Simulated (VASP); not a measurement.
# FeO (F-43m) in VASP: further runs

The runs below take FeO through single point, with PBE.

Program: VASP 6.6.1. These are calculated values, not measurements. Logs are shortened: lines on timing, memory, paths and dates and some standing lists are left out, and cuts for length are marked.

## 1. The cell of the first run

It takes space group F-43m (No. 216, cubic). The conventional cell has a = 4.764 Å, b = 4.764 Å, c = 4.764 Å, α = 90.00°, β = 90.00°, γ = 90.00°. Fe (site symmetry -43m) has 4 O at 2.06 Å within 2.7 Å. O (site symmetry -43m) has 4 Fe at 2.06 Å within 2.7 Å.

## 2. Single point, PBE, collinear spin, ferromagnetic start

Contents of INCAR:

```
SYSTEM = FeO
  PREC = Accurate
  ENCUT = 1340
  EDIFF = 1E-6
  ISMEAR = -1
  SIGMA = 0.05
  LREAL = .FALSE.
  LASPH = .TRUE.
  NELM = 200
  ALGO = Normal
  ISIF = 2
  LWAVE = .FALSE.
  LCHARG = .TRUE.
  ISPIN = 2
  MAGMOM = 3 0
  LORBIT = 11
  LMAXMIX = 4
  GGA = PE
  LELF = .TRUE.
  LVHAR = .TRUE.
  NBANDS = 22
  GGA_COMPAT = .FALSE.
```

Contents of KPOINTS:

```
Automatic mesh
0
G
  10 10 10
  0 0 0
```

Contents of POSCAR:

```
FeO
1.0
    0.0000000000      2.3818830800      2.3818830800
    2.3818830800      0.0000000000      2.3818830800
    2.3818830800      2.3818830800      0.0000000000
Fe O
1 1
Direct
    0.0000000000      0.0000000000      0.0000000000
    0.2500000000      0.2500000000      0.2500000000
```

Potentials or basis: VASP PAW PBE potentials, release 64 (Fe_sv, O_h).

Started as:

```sh
cat potpaw_PBE.64/Fe_sv/POTCAR potpaw_PBE.64/O_h/POTCAR > POTCAR
mpirun -np 1 vasp_std > vasp.out
```

OUTCAR:

```text
SYSTEM = FeO
   PREC = Accurate
   ENCUT = 1340
   EDIFF = 1E-6
   ISMEAR = -1
   LREAL = .FALSE.
   LASPH = .TRUE.
   NELM = 200
   ISIF = 2
   ISPIN = 2
   LORBIT = 11
   GGA = PE

 ion  position               nearest neighbor table
   1  0.000  0.000  0.000-
   2  0.250  0.250  0.250-

  LATTYP: Found a face centered cubic cell.
 ALAT       =     4.7637661600

  Lattice vectors:

 A1 = (   0.0000000000,   2.3818830800,   2.3818830800)
 A2 = (   2.3818830800,   0.0000000000,   2.3818830800)
 A3 = (   2.3818830800,   2.3818830800,   0.0000000000)

Analysis of symmetry for initial positions (statically):
=====================================================================
 Subroutine PRICEL returns:
 Original cell was already a primitive cell.

 Routine SETGRP: Setting up the symmetry group for a
 face centered cubic supercell.

 Subroutine GETGRP returns: Found 24 space group operations
 (whereof 24 operations were pure point group operations)
 out of a pool of 48 trial point group operations.

The static configuration has the point symmetry T_d .

Analysis of symmetry for dynamics (positions and initial velocities):
=====================================================================
 Subroutine PRICEL returns:
 Original cell was already a primitive cell.

 Routine SETGRP: Setting up the symmetry group for a
 face centered cubic supercell.

 Subroutine GETGRP returns: Found 24 space group operations
 (whereof 24 operations were pure point group operations)
 out of a pool of 48 trial point group operations.

The dynamic configuration has the point symmetry T_d .

Analysis of structural, dynamic, and magnetic symmetry:
=====================================================================
 Subroutine PRICEL returns:
 Original cell was already a primitive cell.

 Routine SETGRP: Setting up the symmetry group for a
 face centered cubic supercell.

 Subroutine GETGRP returns: Found 24 space group operations
 (whereof 24 operations were pure point group operations)
 out of a pool of 48 trial point group operations.

The overall configuration has the point symmetry T_d .

 Subroutine INISYM returns: Found 24 space group operations
 (whereof 24 operations are pure point group operations),
 and found     1 'primitive' translations

----------------------------------------------------------------------------------------

                                     Primitive cell

  volume of cell :      27.0266

  direct lattice vectors                    reciprocal lattice vectors
     0.000000000  2.381883080  2.381883080    -0.209917944  0.209917944  0.209917944
     2.381883080  0.000000000  2.381883080     0.209917944 -0.209917944  0.209917944
     2.381883080  2.381883080  0.000000000     0.209917944  0.209917944 -0.209917944

  length of vectors
     3.368491356  3.368491356  3.368491356     0.363588545  0.363588545  0.363588545

  position of ions in fractional coordinates (direct lattice)
     0.000000000  0.000000000  0.000000000
     0.250000000  0.250000000  0.250000000

  ion indices of the primitive-cell ions
   primitive index   ion index
                 1           1
                 2           2

----------------------------------------------------------------------------------------

 KPOINTS: Automatic mesh

Automatic generation of k-mesh.
 Grid dimensions read from file:
 generate k-points for:   10   10   10

 Generating k-lattice:

  Cartesian coordinates                     Fractional coordinates (reciprocal lattice)
    -0.020991794  0.020991794  0.020991794     0.100000000  0.000000000  0.000000000
     0.020991794 -0.020991794  0.020991794     0.000000000  0.100000000  0.000000000
     0.020991794  0.020991794 -0.020991794     0.000000000  0.000000000  0.100000000

  Length of vectors
     0.036358855  0.036358855  0.036358855

  Shift w.r.t. Gamma in fractional coordinates (k-lattice)
     0.000000000  0.000000000  0.000000000

 Subroutine IBZKPT returns following result:
 ===========================================

 Found     47 irreducible k-points:

 Following reciprocal coordinates:
            Coordinates               Weight
  0.000000  0.000000  0.000000      1.000000
  0.100000  0.000000  0.000000      8.000000
  0.200000  0.000000  0.000000      8.000000
  0.300000  0.000000  0.000000      8.000000
  0.400000  0.000000  0.000000      8.000000
  0.500000  0.000000  0.000000      4.000000
[... 16 lines left out ...]
  0.300000  0.300000  0.000000      6.000000
  0.400000  0.300000  0.000000     24.000000
 [... further k-points ...]
   k-points           NKPTS =     47   k-points in BZ     NKDIM =     47   number of bands    NBANDS=     22
   number of dos      NEDOS =    301   number of ions     NIONS =      2
   total plane-waves  NPLWV =  64000
   dimension x,y,z NGX =    40 NGY =   40 NGZ =   40
   dimension x,y,z NGXF=    80 NGYF=   80 NGZF=   80
   ions per type =               1   1
   NGX,Y,Z   is equivalent  to a cutoff of  19.74, 19.74, 19.74 a.u.
   NGXF,Y,Z  is equivalent  to a cutoff of  39.48, 39.48, 39.48 a.u.
 SYSTEM =  FeO
   PREC   = accura    normal or accurate (medium, high low for compatibility)
   ISTART =      0    job   : 0-new  1-cont  2-samecut
   ICHARG =      2    charge: 1-file 2-atom 10-const
   ISPIN  =      2    spin polarized calculation?
   LNONCOLLINEAR =      F non collinear calculations
   LSORBIT =      F    spin-orbit coupling
   LASPH  =      T    aspherical Exc in radial PAW
   ENCUT  = 1340.0 eV  98.49 Ry    9.92 a.u.  10.05 10.05 10.05*2*pi/ulx,y,z
   NELM   =    200;   NELMIN=  2; NELMDL= -5     # of ELM steps
   EDIFF  = 0.1E-05   stopping-criterion for ELM
   LREAL  =      F    real-space projection
   EDIFFG = 0.1E-04   stopping-criterion for IOM
   NSW    =      0    number of steps for IOM
   IBRION =     -1    ionic relax: 0-MD 1-quasi-New 2-CG
   NFREE  =      0    steps in history (QN), initial steepest desc. (CG)
   ISIF   =      2    stress and relaxation
   ISYM   =      2    0-nonsym 1-usesym 2-fastsym
   POTIM  = 0.5000    time-step for ionic-motion
   TEBEG  =    0.0;   TEEND  =   0.0 temperature during run
   PSTRESS=    0.0 pullay stress
   NELECT =      22.0000    total number of electrons
   NUPDOWN=      -1.0000    fix difference up-down
   EMIN   =  10.00;   EMAX   =-10.00  energy-range for DOS
   EFERMI =   0.00;   METHOD = LEGACY
   ISMEAR =    -1;   SIGMA  =   0.05  broadening in eV -4-tet -1-fermi 0-gaus
   EFERMI_NEDOS =   21; number of points for ismear=-14 and -15
   IALGO  =     38    algorithm
   IMIX   =      4    mixing-type and parameters
     AMIX     =   0.40;   BMIX     =  1.00
     AMIX_MAG =   1.60;   BMIX_MAG =  1.00
  volume/ion in A,a.u.               =      13.51        91.19
  Fermi-wavevector in a.u.,A,eV,Ry     =   1.528570  2.888578 31.790363  2.336526
  Thomas-Fermi vector in A             =   2.636310
   LORBIT       =     11    0 simple, 1 ext, 2 COOP (PROOUT), +10 PAW based schemes
   GGA     = PE    functional components
   LHFCALC =     F    Hartree Fock is set to
   AEXX    =    0.0000 exact exchange contribution
   IVDW    =     0    specifies the selected vdW correction
   LEPSILON=     F    determine dielectric tensor
   LRPA    =     F    only Hartree local field effects (RPA)
 spin polarized calculation
  energy-cutoff  :     1340.00
  volume of cell :       27.03
 maximum number of plane-waves:      3032
   NGX = 21   NGY = 21   NGZ = 21

 number of electron      22.0000002 magnetization       4.0276817

 Free energy of the ion-electron system (eV)
  ---------------------------------------------------
  ext. energy  EPLUGINS =         0.00000000
  ---------------------------------------------------
  free energy    TOTEN  =       -14.99008231 eV

  energy without entropy =      -14.96991776  energy(sigma->0) =      -14.98000003

 E-fermi :   6.5069     XC(G=0): -10.6491

 val. band max:        6.4988348476   @ k =   0.4000   0.1000   0.0000
 cond. band min:       6.5115394219   @ k =  -0.3000   0.2000   0.0000
 fundamental gap:      0.0127045744
 Fermi energy:         6.5068925317

 spin component 1

 k-point     1 :       0.0000    0.0000    0.0000
  band No.  band energies     occupation
      1     -83.4844      1.00000
      2     -49.5157      1.00000
      3     -49.5157      1.00000
      4     -49.5157      1.00000
      5     -13.1802      1.00000
      6       0.3455      1.00000
[... 14 lines left out ...]
     21      24.4446      0.00000
     22      26.4469      0.00000

 k-point     2 :       0.1000    0.0000    0.0000
  band No.  band energies     occupation
      1     -83.4843      1.00000
      2     -49.5172      1.00000
      3     -49.5160      1.00000
      4     -49.5160      1.00000
      5     -13.1390      1.00000
      6       0.2293      1.00000
[... 14 lines left out ...]
     21      26.2104      0.00000
     22      27.3674      0.00000

 k-point     3 :       0.2000    0.0000    0.0000
  band No.  band energies     occupation
      1     -83.4840      1.00000
      2     -49.5212      1.00000
      3     -49.5166      1.00000
      4     -49.5166      1.00000
      5     -13.0302      1.00000
      6      -0.0004      1.00000
[... 14 lines left out ...]
     21      28.3839      0.00000
     22      28.9001      0.00000
[... 476 lines left out ...]
 k-point    23 :       0.3000    0.3000    0.0000
  band No.  band energies     occupation
      1     -83.4834      1.00000
      2     -49.5259      1.00000
      3     -49.5197      1.00000
      4     -49.5197      1.00000
      5     -12.8046      1.00000
      6      -0.3857      1.00000
[... 14 lines left out ...]
     21      29.9829      0.00000
     22      29.9829      0.00000

 k-point    24 :       0.4000    0.3000    0.0000
  band No.  band energies     occupation
      1     -83.4832      1.00000
      2     -49.5281      1.00000
      3     -49.5208      1.00000
      4     -49.5204      1.00000
      5     -12.7191      1.00000
      6      -0.3892      1.00000
[... 14 lines left out ...]
     21      29.9109      0.00000
     22      31.6197      0.00000

 [... further k-points ...]

 spin component 2

 k-point     1 :       0.0000    0.0000    0.0000
  band No.  band energies     occupation
      1     -79.3376      1.00000
      2     -45.4627      1.00000
      3     -45.4627      1.00000
      4     -45.4627      1.00000
      5     -12.6584      1.00000
      6       1.7106      1.00000
[... 14 lines left out ...]
     21      24.7086      0.00000
     22      27.3275      0.00000

 k-point     2 :       0.1000    0.0000    0.0000
  band No.  band energies     occupation
      1     -79.3375      1.00000
      2     -45.4646      1.00000
      3     -45.4630      1.00000
      4     -45.4630      1.00000
      5     -12.6155      1.00000
      6       1.4834      1.00000
[... 14 lines left out ...]
     21      26.6388      0.00000
     22      28.1619      0.00000

 k-point     3 :       0.2000    0.0000    0.0000
  band No.  band energies     occupation
      1     -79.3371      1.00000
      2     -45.4698      1.00000
      3     -45.4638      1.00000
      4     -45.4638      1.00000
      5     -12.5023      1.00000
      6       1.0325      1.00000
[... 14 lines left out ...]
     21      28.9452      0.00000
     22      29.6258      0.00000
[... 476 lines left out ...]
 k-point    23 :       0.3000    0.3000    0.0000
  band No.  band energies     occupation
      1     -79.3364      1.00000
      2     -45.4760      1.00000
      3     -45.4677      1.00000
      4     -45.4677      1.00000
      5     -12.2673      1.00000
      6       0.5636      1.00000
[... 14 lines left out ...]
     21      30.6463      0.00000
     22      30.6463      0.00000

 k-point    24 :       0.4000    0.3000    0.0000
  band No.  band energies     occupation
      1     -79.3361      1.00000
      2     -45.4790      1.00000
      3     -45.4692      1.00000
      4     -45.4686      1.00000
      5     -12.1779      1.00000
      6       0.5021      1.00000
[... 14 lines left out ...]
     21      30.4395      0.00000
     22      32.2555      0.00000

 [... further k-points ...]
[... 5 lines left out ...]
  --------------------------------------------------------------------------------------
  -------------------------------------------------------------------------------------
  Total       -2.0791402     -2.0791402     -2.0791402      0.0000000     -0.0000000      0.0000000
  in kB     -123.2545758   -123.2545758   -123.2545758      0.0000000     -0.0000000      0.0000000
  external PRESSURE =    -123.2545758 kB  Pullay stress =       0.0000000 kB

 VOLUME and BASIS-vectors are now :
 -----------------------------------------------------------------------------
  energy-cutoff  :     1340.00
  volume of cell :       27.03
      direct lattice vectors                 reciprocal lattice vectors
     0.000000000  2.381883080  2.381883080    -0.209917944  0.209917944  0.209917944
     2.381883080  0.000000000  2.381883080     0.209917944 -0.209917944  0.209917944
     2.381883080  2.381883080  0.000000000     0.209917944  0.209917944 -0.209917944

 POSITION                                       TOTAL-FORCE (eV/Angst)
 -----------------------------------------------------------------------------------
      0.00000      0.00000      0.00000        -0.000000     -0.000000     -0.000000
      1.19094      1.19094      1.19094         0.000000      0.000000      0.000000
 -----------------------------------------------------------------------------------
    total drift:                                0.000000      0.000000      0.000000

  FREE ENERGIE OF THE ION-ELECTRON SYSTEM (eV)
  ---------------------------------------------------
  free  energy   TOTEN  =       -14.9900823118 eV

  energy  without entropy=      -14.9699177566  energy(sigma->0) =      -14.98000003

 total charge

# of ion       s       p       d       tot
------------------------------------------
    1        2.111   6.002   5.463  13.576
    2        1.038   2.290   0.000   3.328
--------------------------------------------------
tot          3.149   8.292   5.463  16.904

 magnetization (x)

# of ion       s       p       d       tot
------------------------------------------
    1        0.016   0.015   3.438   3.468
    2        0.019   0.200   0.000   0.218
--------------------------------------------------
tot          0.034   0.215   3.438   3.687
```

Wall time 3 min (1 thread of Intel Xeon Platinum 8488C (Sapphire Rapids), shared host); peak memory 0.4 GiB.

What came out:

```
Free energy                                           : -14.9901 eV
Pressure                                              : -12.3 GPa
Band gap on the k mesh                                : zero (filled and empty bands overlap)
Net moment                                            : 4.03 μB per cell
Site moments                                          : Fe +3.47; O +0.22 μB
Valence electrons inside the program's atomic spheres : Fe 13.58; O 3.33
```

Caveat: the cell stands under tension; a cell with one magnetic atom can't hold antiferromagnetic order, which such compounds often take; semilocal functionals often make such compounds metallic where correlation or magnetic order opens a gap, which also shifts bond lengths. With open d or f shells a metallic result of PBE can be an artefact of self-interaction; +U or a hybrid may open a gap.

[end of part 1 of 2]

The gap in the log of VASP goes by the Fermi energy; the results here count the filled bands.